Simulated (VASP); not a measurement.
# Ta (Fm-3m) in VASP: further runs, part 2 of 2

VASP 6.6.1. The steps go on from the part before.

## Step 3: Electric field gradients, PBE (volume scaled by 1.02)

INCAR reads:

```
SYSTEM = Ta
  PREC = Accurate
  ENCUT = 400
  EDIFF = 1E-8
  ISMEAR = -1
  SIGMA = 0.05
  LREAL = .False.
  LASPH = .True.
  NELM = 120
  ALGO = Normal
  ISIF = 2
  LWAVE = .False.
  LCHARG = .False.
  GGA = PE
  LEFG = .True.
  NBANDS = 12
  GGA_COMPAT = .False.
```

KPOINTS reads:

```
regular mesh
0
Gamma
  14 14 14
  0 0 0
```

POSCAR reads:

```
Ta
1.0
    0.0000000000      2.1253060445      2.1253060445
    2.1253060445      0.0000000000      2.1253060445
    2.1253060445      2.1253060445      0.0000000000
Ta
1
Direct
    0.0000000000      0.0000000000      0.0000000000
```

Potentials or basis: VASP PAW PBE potentials, release 64 (Ta_pv).

Started as:

```bash
> cat potpaw_PBE.64/Ta_pv/POTCAR > POTCAR
> mpirun -np 1 vasp_std > vasp.out
```

OUTCAR:

```text
SYSTEM = Ta
   PREC = Accurate
   ENCUT = 400
   EDIFF = 1E-8
   ISMEAR = -1
   LREAL = .False.
   LASPH = .True.
   NELM = 120
   ISIF = 2
   GGA = PE

 ion  position               nearest neighbor table
   1  0.000  0.000  0.000-

  LATTYP: Found a face centered cubic cell.
 ALAT       =     4.2506120890

  Lattice vectors:

 A1 = (   0.0000000000,   2.1253060445,   2.1253060445)
 A2 = (   2.1253060445,   0.0000000000,   2.1253060445)
 A3 = (   2.1253060445,   2.1253060445,   0.0000000000)

Analysis of symmetry for initial positions (statically):
=====================================================================
 Subroutine PRICEL returns:
 Original cell was already a primitive cell.

 Routine SETGRP: Setting up the symmetry group for a
 face centered cubic supercell.

 Subroutine GETGRP returns: Found 48 space group operations
 (whereof 48 operations were pure point group operations)
 out of a pool of 48 trial point group operations.

The static configuration has the point symmetry O_h .

Analysis of symmetry for dynamics (positions and initial velocities):
=====================================================================
 Subroutine PRICEL returns:
 Original cell was already a primitive cell.

 Routine SETGRP: Setting up the symmetry group for a
 face centered cubic supercell.

 Subroutine GETGRP returns: Found 48 space group operations
 (whereof 48 operations were pure point group operations)
 out of a pool of 48 trial point group operations.

The dynamic configuration has the point symmetry O_h .

 Subroutine INISYM returns: Found 48 space group operations
 (whereof 48 operations are pure point group operations),
[... 151 lines left out ...]
      2     -28.3673      2.00000
      3     -28.3673      2.00000
      4      -2.6901      2.00000
      5       5.7955      0.00026
      6       5.7955      0.00026
      7       5.7955      0.00026
      8       8.7024      0.00000
      9       8.7024      0.00000
     10      17.7397      0.00000
     11      19.4084      0.00000
     12      22.4901      0.00000
[... 331 lines left out ...]
 k-point    24 :       0.2857    0.1429    0.0000
  band No.  band energies     occupation
      1     -28.8462      2.00000
      2     -28.4965      2.00000
      3     -28.4869      2.00000
      4      -0.1992      2.00000
      5       4.1070      2.00000
      6       5.9297      0.00002
      7       6.8283      0.00000
      8       8.0463      0.00000
      9       9.6571      0.00000
     10      19.1071      0.00000
     11      19.4203      0.00000
     12      22.0008      0.00000

 [... further k-points ...]
[... 5 lines left out ...]
  --------------------------------------------------------------------------------------
  -------------------------------------------------------------------------------------
  Total       -0.4430437     -0.4430437     -0.4430437      0.0000000     -0.0000000     -0.0000000
  in kB      -36.9711325    -36.9711325    -36.9711325      0.0000000     -0.0000000     -0.0000000
  external PRESSURE =     -36.9711325 kB  Pullay stress =       0.0000000 kB

 VOLUME and BASIS-vectors are now :
 -----------------------------------------------------------------------------
  energy-cutoff  :      400.00
  volume of cell :       19.20
      direct lattice vectors                 reciprocal lattice vectors
     0.000000000  2.125306044  2.125306044    -0.235260235  0.235260235  0.235260235
     2.125306044  0.000000000  2.125306044     0.235260235 -0.235260235  0.235260235
     2.125306044  2.125306044  0.000000000     0.235260235  0.235260235 -0.235260235

 POSITION                                       TOTAL-FORCE (eV/Angst)
 -----------------------------------------------------------------------------------
      0.00000      0.00000      0.00000         0.000000      0.000000      0.000000
 -----------------------------------------------------------------------------------
    total drift:                                0.000000      0.000000      0.000000

  FREE ENERGIE OF THE ION-ELECTRON SYSTEM (eV)
  ---------------------------------------------------
  free  energy   TOTEN  =       -11.5731097215 eV

  energy  without entropy=      -11.5631161730  energy(sigma->0) =      -11.56811295

 Electric field gradients (V/A^2)
---------------------------------------------------------------------
 ion       V_xx      V_yy      V_zz      V_xy      V_xz      V_yz
---------------------------------------------------------------------
   1       0.000     0.000     0.000    -0.001    -0.001    -0.001
---------------------------------------------------------------------

 Electric field gradients after diagonalization (V/A^2)
 (convention: |V_zz| > |V_xx| > |V_yy|)
----------------------------------------------------------------------
 ion       V_xx      V_yy      V_zz     asymmetry (V_yy - V_xx)/ V_zz
----------------------------------------------------------------------
   1       0.001     0.001    -0.001       0.000
----------------------------------------------------------------------

           NMR quadrupolar parameters

 Cq : quadrupolar parameter    Cq=e*Q*V_zz/h
 eta: asymmetry parameters     (V_yy - V_xx)/ V_zz
 Q  : nuclear electric quadrupole moment in mb (millibarn)
----------------------------------------------------------------------
 ion       Cq(MHz)       eta       Q (mb)
----------------------------------------------------------------------
   1      -0.000       0.000       1.000
----------------------------------------------------------------------
```

OSZICAR:

```text
N       E                     dE             d eps       ncg     rms          rms(c)
DAV:   1     0.507334320919E+02    0.50733E+02   -0.52848E+03  2520   0.715E+02
DAV:   2    -0.112716093907E+02   -0.62005E+02   -0.60589E+02  2752   0.212E+02
DAV:   3    -0.120968289849E+02   -0.82522E+00   -0.82076E+00  3040   0.244E+01
DAV:   4    -0.120990544208E+02   -0.22254E-02   -0.22253E-02  2760   0.142E+00
DAV:   5    -0.120990629617E+02   -0.85408E-05   -0.85402E-05  3072   0.806E-02    0.119E+01
DAV:   6    -0.116951791424E+02    0.40388E+00   -0.31991E-01  2936   0.618E+00    0.563E+00
DAV:   7    -0.115734019977E+02    0.12178E+00   -0.33572E-01  2904   0.551E+00    0.374E-01
DAV:   8    -0.115731374342E+02    0.26456E-03   -0.17241E-02  2816   0.832E-01    0.134E-01
DAV:   9    -0.115731159087E+02    0.21525E-04   -0.13556E-04  2896   0.112E-01    0.246E-02
DAV:  10    -0.115731105569E+02    0.53518E-05   -0.91181E-06  2808   0.298E-02    0.106E-02
DAV:  11    -0.115731098036E+02    0.75330E-06   -0.13971E-06  2812   0.117E-02    0.590E-04
DAV:  12    -0.115731097436E+02    0.60028E-07   -0.12664E-08  2464   0.110E-03    0.256E-04
DAV:  13    -0.115731097169E+02    0.26668E-07   -0.13751E-09  1548   0.347E-04    0.285E-05
DAV:  14    -0.115731097215E+02   -0.45459E-08   -0.12176E-10  1412   0.125E-04
   1 F= -.11573110E+02 E0= -.11568113E+02  d E =-.999355E-02
```

Run time: 24 s. Hardware: 1 thread of Intel Xeon 8259CL, shared host; peak memory 0.13 GiB.

What came out:

| Quantity | Value |
| --- | --- |
| Free energy | -11.5731 eV |
| Pressure | -3.7 GPa |

Caveat: without QUAD_EFG the Cq values of the log hold for a quadrupole moment of 1 mb, not for the nuclei; spin-orbit coupling is left out, which moves the levels of the heavy elements.

## Step 4: Electric field gradients, PBE (volume scaled by 1.06)

INCAR reads:

```
SYSTEM = Ta
PREC = Accurate
ENCUT = 400
EDIFF = 1E-8
ISMEAR = -1
SIGMA = 0.05
LREAL = .FALSE.
LASPH = .TRUE.
NELM = 120
ALGO = Normal
ISIF = 2
LWAVE = .FALSE.
LCHARG = .FALSE.
GGA = PE
LEFG = .TRUE.
NBANDS = 12
GGA_COMPAT = .FALSE.
```

KPOINTS reads:

```
Automatic mesh
0
G
  14 14 14
  0 0 0
```

POSCAR reads:

```
Ta
1.0
    0.0000000000      2.1527323733      2.1527323733
    2.1527323733      0.0000000000      2.1527323733
    2.1527323733      2.1527323733      0.0000000000
Ta
1
Direct
    0.0000000000      0.0000000000      0.0000000000
```

Potentials or basis: VASP PAW PBE potentials, release 64 (Ta_pv).

Started as:

```bash
> cat potpaw_PBE.64/Ta_pv/POTCAR > POTCAR
> mpirun -np 1 vasp_std > vasp.out
```

OUTCAR:

```text
SYSTEM = Ta
   PREC = Accurate
   ENCUT = 400
   EDIFF = 1E-8
   ISMEAR = -1
   LREAL = .FALSE.
   LASPH = .TRUE.
   NELM = 120
   ISIF = 2
   GGA = PE

 ion  position               nearest neighbor table
   1  0.000  0.000  0.000-

  LATTYP: Found a face centered cubic cell.
 ALAT       =     4.3054647466

  Lattice vectors:

 A1 = (   0.0000000000,   2.1527323733,   2.1527323733)
 A2 = (   2.1527323733,   0.0000000000,   2.1527323733)
 A3 = (   2.1527323733,   2.1527323733,   0.0000000000)

Analysis of symmetry for initial positions (statically):
=====================================================================
 Subroutine PRICEL returns:
 Original cell was already a primitive cell.

 Routine SETGRP: Setting up the symmetry group for a
 face centered cubic supercell.

 Subroutine GETGRP returns: Found 48 space group operations
 (whereof 48 operations were pure point group operations)
 out of a pool of 48 trial point group operations.

The static configuration has the point symmetry O_h .

Analysis of symmetry for dynamics (positions and initial velocities):
=====================================================================
 Subroutine PRICEL returns:
 Original cell was already a primitive cell.

 Routine SETGRP: Setting up the symmetry group for a
 face centered cubic supercell.

 Subroutine GETGRP returns: Found 48 space group operations
 (whereof 48 operations were pure point group operations)
 out of a pool of 48 trial point group operations.

The dynamic configuration has the point symmetry O_h .

 Subroutine INISYM returns: Found 48 space group operations
 (whereof 48 operations are pure point group operations),
[... 151 lines left out ...]
      2     -28.8163      2.00000
      3     -28.8163      2.00000
      4      -2.8303      2.00000
      5       5.4944      0.00023
      6       5.4944      0.00023
      7       5.4944      0.00023
      8       8.2498      0.00000
      9       8.2498      0.00000
     10      17.3202      0.00000
     11      18.9736      0.00000
     12      21.8889      0.00000
[... 331 lines left out ...]
 k-point    24 :       0.2857    0.1429    0.0000
  band No.  band energies     occupation
      1     -29.2343      2.00000
      2     -28.9299      2.00000
      3     -28.9214      2.00000
      4      -0.4271      2.00000
      5       3.8818      2.00000
      6       5.6312      0.00001
      7       6.4755      0.00000
      8       7.6312      0.00000
      9       9.1561      0.00000
     10      18.4906      0.00000
     11      18.9799      0.00000
     12      21.2588      0.00000

 [... further k-points ...]
[... 5 lines left out ...]
  --------------------------------------------------------------------------------------
  -------------------------------------------------------------------------------------
  Total       -1.2500115     -1.2500115     -1.2500115     -0.0000000      0.0000000      0.0000000
  in kB     -100.3747515   -100.3747515   -100.3747515     -0.0000000      0.0000000      0.0000000
  external PRESSURE =    -100.3747515 kB  Pullay stress =       0.0000000 kB

 VOLUME and BASIS-vectors are now :
 -----------------------------------------------------------------------------
  energy-cutoff  :      400.00
  volume of cell :       19.95
      direct lattice vectors                 reciprocal lattice vectors
     0.000000000  2.152732373  2.152732373    -0.232262963  0.232262963  0.232262963
     2.152732373  0.000000000  2.152732373     0.232262963 -0.232262963  0.232262963
     2.152732373  2.152732373  0.000000000     0.232262963  0.232262963 -0.232262963

 POSITION                                       TOTAL-FORCE (eV/Angst)
 -----------------------------------------------------------------------------------
      0.00000      0.00000      0.00000        -0.000000     -0.000000     -0.000000
 -----------------------------------------------------------------------------------
    total drift:                                0.000000      0.000000      0.000000

  FREE ENERGIE OF THE ION-ELECTRON SYSTEM (eV)
  ---------------------------------------------------
  free  energy   TOTEN  =       -11.5408228689 eV

  energy  without entropy=      -11.5303556095  energy(sigma->0) =      -11.53558924

 Electric field gradients (V/A^2)
---------------------------------------------------------------------
 ion       V_xx      V_yy      V_zz      V_xy      V_xz      V_yz
---------------------------------------------------------------------
   1       0.000    -0.000     0.000    -0.000    -0.000    -0.000
---------------------------------------------------------------------

 Electric field gradients after diagonalization (V/A^2)
 (convention: |V_zz| > |V_xx| > |V_yy|)
----------------------------------------------------------------------
 ion       V_xx      V_yy      V_zz     asymmetry (V_yy - V_xx)/ V_zz
----------------------------------------------------------------------
   1       0.000     0.000    -0.001       0.000
----------------------------------------------------------------------

           NMR quadrupolar parameters

 Cq : quadrupolar parameter    Cq=e*Q*V_zz/h
 eta: asymmetry parameters     (V_yy - V_xx)/ V_zz
 Q  : nuclear electric quadrupole moment in mb (millibarn)
----------------------------------------------------------------------
 ion       Cq(MHz)       eta       Q (mb)
----------------------------------------------------------------------
   1      -0.000       0.000       1.000
----------------------------------------------------------------------
```

OSZICAR:

```text
N       E                     dE             d eps       ncg     rms          rms(c)
DAV:   1     0.519371909886E+02    0.51937E+02   -0.53447E+03  2504   0.711E+02
DAV:   2    -0.112241139480E+02   -0.63161E+02   -0.61644E+02  2784   0.214E+02
DAV:   3    -0.121006879049E+02   -0.87657E+00   -0.87104E+00  3104   0.248E+01
DAV:   4    -0.121032807916E+02   -0.25929E-02   -0.25927E-02  2740   0.148E+00
DAV:   5    -0.121032924348E+02   -0.11643E-04   -0.11643E-04  3056   0.914E-02    0.111E+01
DAV:   6    -0.116680789962E+02    0.43521E+00   -0.34392E-01  2936   0.641E+00    0.513E+00
DAV:   7    -0.115405517792E+02    0.12753E+00   -0.33752E-01  2920   0.557E+00    0.392E-01
DAV:   8    -0.115408257941E+02   -0.27401E-03   -0.21809E-02  2904   0.831E-01    0.103E-01
DAV:   9    -0.115408295196E+02   -0.37255E-05   -0.11163E-04  2928   0.975E-02    0.280E-02
DAV:  10    -0.115408244905E+02    0.50291E-05   -0.14887E-05  2772   0.392E-02    0.141E-02
DAV:  11    -0.115408228773E+02    0.16132E-05   -0.25768E-06  2868   0.149E-02    0.561E-04
DAV:  12    -0.115408228689E+02    0.83903E-08   -0.21015E-08  2688   0.137E-03
   1 F= -.11540823E+02 E0= -.11535589E+02  d E =-.104673E-01
```

stdout:

```text
POSCAR found type information on POSCAR Ta
 POSCAR found :  1 types and       1 ions
 scaLAPACK will be used
 LDA part: xc-table for (Slater+PW92), standard interpolation
 POSCAR, INCAR and KPOINTS ok, starting setup
 FFT: planning ... GRIDC
 FFT: planning ... GRID_SOFT
 FFT: planning ... GRID
 WAVECAR not read
 entering main loop
ion   1
```

Wall time 20 s (1 thread of Intel Xeon 8259CL, shared host); peak memory 0.13 GiB.

Results:

```yaml
Free_energy: -11.5408 eV
Pressure: -10.0 GPa
```

Caveat: without QUAD_EFG the Cq values of the log hold for a quadrupole moment of 1 mb, not for the nuclei; spin-orbit coupling is left out, which moves the levels of the heavy elements.

## Step 5: The runs side by side

```tsv
cell	gap on the mesh (eV)	pressure (GPa)
a = 2.966 Å, angles 60.0°, 1 atom	none	4.0
a = 3.006 Å, angles 60.0°, 1 atom	none	-3.7
a = 3.044 Å, angles 60.0°, 1 atom	none	-10.0
```

Alike in all rows: task electric field gradients; level PBE; potentials or basis VASP PAW PBE potentials, release 64 (Ta_pv); no spin polarisation; k mesh 14 × 14 × 14; cutoff (eV) 400; smearing fermi-dirac 0.05 eV.

Caveats: spin-orbit coupling is left out, which moves the levels of the heavy elements.

Absolute energies hang on the potentials; compare differences alone.
